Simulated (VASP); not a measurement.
Set up this calculation in VASP 6.6.1, as the native input.

- Task: single point
- Functional: PBE
- Dispersion: D3(BJ)
- Potentials or basis: VASP PAW PBE potentials, release 64 (Ta_pv, N)
- Cutoff: 520 eV
- k mesh: 12 × 12 × 1
- Occupations: methfessel-paxton, width 0.1 eV
- Spin: no spin polarisation
- Dipole correction: yes
- Further INCAR settings: ALGO = Normal; EDIFF = 1e-06; NBANDS = 42; NELMDL = -8

The structure of TaN lies in POSCAR:

```
TaN
1.0
    3.0083412158      0.0000000000      0.0000000000
    0.0000000000      3.0083412158      0.0000000000
    0.0000000000      0.0000000000     27.6276519164
Ta N
4 4
Direct
    0.0000000000      0.0000000000      0.5358734429
    0.5000000000      0.5000000000      0.6067156638
    1.0000000000      0.0000000000      0.7034908733
    0.5000000000      0.5000000000      0.7741707888
    0.5000000000      0.5000000000      0.5247534549
    0.0000000000      0.0000000000      0.6213424372
    0.5000000000      0.5000000000      0.6932128658
    0.0000000000      0.0000000000      0.7898807638
```

One way to write it, as run:

INCAR

```
ALGO = Normal
DIPOL = 0.5 0.5 0.656
EDIFF = 1E-6
ENCUT = 520
GGA = PE
GGA_COMPAT = F
IDIPOL = 3
ISIF = 2
ISMEAR = 1
IVDW = 12
LASPH = T
LCHARG = F
LDIPOL = T
LREAL = F
LWAVE = F
NBANDS = 42
NELM = 120
NELMDL = -8
PREC = Accurate
SIGMA = 0.1
```

KPOINTS

```
k-points
0
Gamma
  12 12 1
```

Potentials or basis: VASP PAW PBE potentials, release 64 (Ta_pv, N).

Run with:

```sh
$ cat potpaw_PBE.64/Ta_pv/POTCAR potpaw_PBE.64/N/POTCAR > POTCAR
$ mpirun -np 1 vasp_std > vasp.out
```

Results of the run:

| Property | Result |
| --- | --- |
| Largest force | 1.026 eV/Å |
| Band gap on the k mesh | zero (bands 32 and 33 overlap by 1.69 eV) |
| Dispersion energy per atom | -0.357 eV |

Caveat: spin-orbit coupling is left out, which moves the levels of the heavy elements.

Wall time 21 min on 1 thread of Intel Xeon 8259CL, with other jobs on the host, peak memory 0.49 GiB.
